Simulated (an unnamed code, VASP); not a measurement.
## One calculation of Au, two programs

```
Au
1.0
     0.00000    1.98413    2.07618
     1.98413    0.00000    2.07618
     1.98413    1.98413    0.00000
Au
1
Direct
  0.00000 0.00000 0.00000
```

Change from the starting cell: strain -0.030 along x and y, +0.015 along z, atoms carried along.

Alike in both runs: task single point; functional r2SCAN; k mesh 20 × 20 × 20; no spin polarisation.

|  | VASP | unnamed code |
| --- | --- | --- |
| version | VASP 6.6.1 | unnamed code |
| potentials or method | VASP PAW PBE potentials, release 64 (Au) | scalar-relativistic, plane waves, PAW |
| plane-wave cutoff (eV) | 520 | 500 |
| occupations | methfessel-paxton of order 1, width 0.4 eV | cold, width 0.4 eV |
| valence electrons in the cell | 11 | 19 |

VASP gave:

* gap on the k mesh at the Fermi level (eV): none
* pressure (GPa): 13.9
* traceless stress, the component that is largest in VASP (GPa): -1.35

Task: What did the unnamed code give for the same quantities?

Result: gap on the k mesh at the Fermi level (eV): none; pressure (GPa): 13.4; traceless stress, the component that is largest in VASP (GPa): -1.15.

VASP's potentials were made for PBE, not for r2SCAN. A gap of «none» marks a metal or a gap that the smearing closes. VASP's potentials hold 11 valence electrons a cell and the unnamed code's 19, so a difference there can come from the potentials and not from the codes.

Spin-orbit coupling is off throughout.

How long it took:

- unnamed code: 33 s of wall time on 1 thread of an AMD EPYC (Zen 3), started by `dft run input.yaml --threads 1 --pin off --max-ram 2560MiB --backend cpu --events-out ev --progress --plain --runs-dir out`.

Each run was timed once on a shared host, so it is rough. A time includes anything else that the run computed. The unnamed code was a development build.
